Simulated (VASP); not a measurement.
A run of VASP 6.6.1 is set up as follows.

INCAR

```
  PREC = Accurate
  ENCUT = 600
  EDIFF = 1E-7
  ISMEAR = 0
  SIGMA = 0.2
  LREAL = F
  LASPH = T
  NELM = 120
  ALGO = Normal
  ISIF = 3
  LWAVE = F
  LCHARG = F
  GGA = PE
  IBRION = 2
  NSW = 36
  EDIFFG = -0.08
  GGA_COMPAT = F
  NELMIN = 4
```

The input KPOINTS:

```
Automatic mesh
0
Gamma
  5 5 3
```

Contents of POSCAR:

```
Be3ZnSe
1.0
    3.8468147000      0.0000000000      0.0000000000
   -1.9234073500      3.3314392600      0.0000000000
    0.0000000000      0.0000000000      5.3439060100
Be Zn Se
3 1 1
Direct
    0.5000000000      0.0000000000      0.0000000000
    0.0000000000      0.5000000000      0.0000000000
    0.5000000000      0.5000000000      0.0000000000
    0.0000000000      0.0000000000      0.0000000000
    0.0000000000      0.0000000000      0.5000000000
```

Potentials or basis: VASP PAW PBE potentials, release 64 (Be, Zn, Se).

Run with:

```console
$ cat potpaw_PBE.64/Be/POTCAR potpaw_PBE.64/Zn/POTCAR potpaw_PBE.64/Se/POTCAR > POTCAR
$ mpirun -np 1 vasp_std > vasp.out
```

Estimate the relaxed cell.

a = 4.521 Å, b = 4.521 Å, c = 5.053 Å, α = 90.00°, β = 90.00°, γ = 120.00°.

What does it give for the relaxed volume?

17.89 Å³/atom.

What does it give for the band gap on the k mesh?

Zero (bands 12 and 13 overlap by 1.05 eV).

Predict the space group after relaxing (to 0.1 Å).

P6/mmm (No. 191).

Stress tensor (GPa, compression positive):
```
-0.17  0.00  0.00
 0.00 -0.17  0.00
 0.00  0.00  0.08
```

Caveat: the k points lie up to 0.41 Å⁻¹ apart in the final cell, too coarse for converged energies and pressures of a metal; the volume moved by over 15 % at a fixed basis, so the end points are rough.

The PBE cell relaxation behind this (5 atoms in its input) took 81 s on one MPI rank of Intel Xeon 8481C. The host was shared with other jobs, which can slow a run.
